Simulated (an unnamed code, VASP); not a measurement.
# One calculation of V, two programs

The input INCAR:

```
SYSTEM = V
  PREC = Accurate
  ENCUT = 520
  EDIFF = 1E-6
  ISMEAR = -1
  SIGMA = 0.05
  LREAL = .FALSE.
  LASPH = .TRUE.
  NELM = 150
  ALGO = Normal
  ISIF = 2
  LWAVE = .FALSE.
  LCHARG = .FALSE.
  ISPIN = 2
  MAGMOM = 1.5
  LORBIT = 11
  LMAXMIX = 4
  GGA = PE
  NBANDS = 16
```

File KPOINTS:

```
Automatic mesh
0
G
  16 16 16
  0 0 0
```

The input POSCAR:

```
V
1.0
    0.0000000000      1.9260710962      1.9260710962
    1.9260710962      0.0000000000      1.9260710962
    1.9260710962      1.9260710962      0.0000000000
V
1
Direct
    0.0000000000      0.0000000000      0.0000000000
```

Input for the unnamed code:

```yaml
crystal:
  lattice:
    - [0.0, 1.9260710962, 1.9260710962]
    - [1.9260710962, 0.0, 1.9260710962]
    - [1.9260710962, 1.9260710962, 0.0]
  atoms:
    - { symbol: V, position: [0.0, 0.0, 0.0], spin: 1.5 }
magnetization:
  spin_polarized: true
kpoints:
  mp_grid: { grid: [16, 16, 16] }
scf:
  occupations: { method: fermi_dirac, width: 0.05 }
hamiltonian:
  xc: pbe
  pseudopotentials: { kind: all_electron, lapw: { basis_error: 0.001 } }
output:
  forces: true
  stress: true
  eigenvalues: true
```

Change from the starting cell: volume scaled by 1.05.

Alike in both runs: task single point; functional PBE; k mesh 16 × 16 × 16; occupations fermi-dirac, width 0.05 eV; collinear spin.

|  | VASP | unnamed code |
| --- | --- | --- |
| version | VASP 6.6.1 | unnamed code |
| potentials or method | VASP PAW PBE potentials, release 64 (V_sv), cutoff 520 eV | all-electron LAPW, scalar-relativistic |

|  | VASP | unnamed code | unnamed code less VASP |
| --- | --- | --- | --- |
| pressure (GPa) | -4.4 | -4.6 | -0.20 |
| net moment per atom (μB) | 0.00 | 0.00 | -0.001 |

The unnamed code ran all-electron here, and VASP with PAW potentials. The unnamed code's warnings: seeded moment not kept.

Time and hardware:

- unnamed code: 17 s of wall time on 1 thread of an Intel Xeon 6975P-C (Granite Rapids), started by `dft run input.yaml --threads 1 --pin off --max-ram 3072MiB --backend cpu --events-out ev --progress --plain --runs-dir out`.

Each time is that of a single run on a shared host, so it is rough. A run may also have computed things that aren't shown. The unnamed code was a development build.
